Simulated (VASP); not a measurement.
HfN: single point with PBEsol

Crystal: HfN.

```
Hf N
1.0
     0.00000    2.19123    2.22512
     2.19123    0.00000    2.22512
     2.19123    2.19123    0.00000
Hf N
1 1
Direct
  0.00000 0.00000 0.00000
  0.50000 0.50000 0.50000
```

This cell differs from its parent crystal: strain -0.030 along x and y, -0.015 along z.

```yaml
Program: VASP 6.6.1
Task: single point
Functional: PBEsol
Potentials_or_basis: VASP PAW PBE potentials, release 64 (Hf_pv, N)
Cutoff: 600 eV
k_mesh: 18 × 18 × 18
Occupations: gaussian, width 0.15 eV
Spin: no spin polarisation
Dipole_correction: no
Further_INCAR_settings: ALGO = Normal; EDIFF = 1e-06; NBANDS = 14
```

```json
{
  "Pressure": "19.1 GPa",
  "Band gap on the k mesh": "zero (an odd number of electrons rules out a gap without spin polarisation)"
}
```

Stress tensor (GPa, compression positive):
```
22.52  0.00  0.00
 0.00 22.52  0.00
 0.00  0.00 12.28
```

Levels at points of the mesh, in eV from the Fermi level:
```tsv
k point	band 5	band 6	band 7	band 8	band 9	band 10	band 11	band 12
(0.00, 0.00, 0.00)	-3.12	-3.02	-3.02	-0.54	-0.35	-0.35	1.88	2.27
(0.50, 0.00, 0.00)	-9.34	-6.57	-6.55	3.67	4.07	4.19	4.83	9.61
(0.50, 0.50, 0.00)	-5.45	-4.16	-3.61	-3.61	4.52	6.17	6.17	6.58
(0.50, 0.00, 0.50)	-5.27	-4.20	-3.74	-3.64	4.50	6.05	6.30	6.60
```

Run time: 2.5 min on 1 thread of Intel Xeon 8259CL, on a shared host, peak memory 0.31 GiB.

Caveat: the cell differs from its parent crystal (strain -0.030 along x and y, -0.015 along z); the stress differs along the axes, from 12 to 23 GPa; the PAW data sets were made with another functional, which shifts forces and pressure a little; spin-orbit coupling is left out, which moves the levels of the heavy elements; an odd number of electrons without spin polarisation forces a metal; a magnetic or distorted state may lie lower.
